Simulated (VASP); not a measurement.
Write the native input for VASP 6.6.1 that does the following.

* Task: single point
* Functional: LDA
* Potentials or basis: VASP PAW LDA potentials, release 64 (B, N)
* Cutoff: 600 eV
* k mesh: 7 × 7 × 4
* Occupations: gaussian, width 0.01 eV
* Spin: no spin polarisation
* Dipole correction: no
* Further INCAR settings: ALGO = Normal; EDIFF = 1e-06; NBANDS = 16

The structure of BN lies in POSCAR:

```
BN
1.0
    2.5360000000      0.0000000000      0.0000000000
   -1.2680000000      2.1962400000      0.0000000000
    0.0000000000      0.0000000000      4.1990000000
B N
2 2
Direct
    0.6666666667      0.3333333333      0.0000000000
    0.3333333333      0.6666666667      0.5000000000
    0.6666666667      0.3333333333      0.3750000000
    0.3333333333      0.6666666667      0.8750000000
```

These files were run (other wordings do the same):

INCAR

```
SYSTEM = BN
  PREC = Accurate
  ENCUT = 600
  EDIFF = 1E-6
  ISMEAR = 0
  SIGMA = 0.01
  LREAL = .False.
  LASPH = .True.
  NELM = 120
  ALGO = Normal
  ISIF = 2
  LWAVE = .False.
  LCHARG = .True.
  LELF = .True.
  LVHAR = .True.
  NBANDS = 16
  GGA_COMPAT = .False.
```

KPOINTS

```
regular mesh
0
Gamma
  7 7 4
  0 0 0
```

Potentials or basis: VASP PAW LDA potentials, release 64 (B, N).

Launch:

```console
$ cat potpaw_LDA.64/B/POTCAR potpaw_LDA.64/N/POTCAR > POTCAR
$ mpirun -np 1 vasp_std > vasp.out
```

Results of the run:

* Pressure: -5.5 GPa
* Largest force: 0.048 eV/Å
* Band gap on the k mesh: 5.37 eV (least direct gap 8.24 eV)

Caveat: the cell stands under tension.

It took 5.8 s on 1 thread of Intel Xeon 8481C, on a shared host, peak memory 0.13 GiB.
